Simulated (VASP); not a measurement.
Input of a VASP 6.6.1 run:

Contents of INCAR:

```
SYSTEM = KBr
PREC = Accurate ; ENCUT = 520
EDIFF = 1E-6 ; ISMEAR = -1
SIGMA = 0.02 ; LREAL = .FALSE.
LASPH = .TRUE. ; NELM = 60
ALGO = Normal ; ISIF = 2
LWAVE = .FALSE. ; LCHARG = .FALSE.
GGA = PE ; NBANDS = 15
```

The input KPOINTS:

```
Automatic mesh
0
G
  6 6 6
  0 0 0
```

Contents of POSCAR:

```
KBr
1.0
    0.0000000000      3.3024386828      3.2654513696
    3.3024386828      0.0000000000      3.2654513696
    3.3024386828      3.3024386828      0.0000000000
K Br
1 1
Direct
    0.0000000000      0.0000000000      0.0000000000
    0.5000000000      0.5000000000      0.5000000000
```

Potentials or basis: VASP PAW PBE potentials, release 64 (K_sv, Br).

Launch:

```console
$ cat potpaw_PBE.64/K_sv/POTCAR potpaw_PBE.64/Br/POTCAR > POTCAR
$ mpirun -np 1 vasp_std > vasp.out
```

Q: Predict the pressure.

A: 0.9 GPa.

Q: Predict the band gap on the k mesh.

A: 4.45 eV.

Stress tensor (GPa, compression positive):
```
0.79 0.00 0.00
0.00 0.79 0.00
0.00 0.00 1.19
```

Caveat: the cell differs from its parent crystal (uniaxial z strain -1.1%).

Cost: the PBE single point behind this (2 atoms in its input) needed 48 s on one MPI rank of AMD EPYC 7R43 (Zen 3). The host was shared with other jobs.
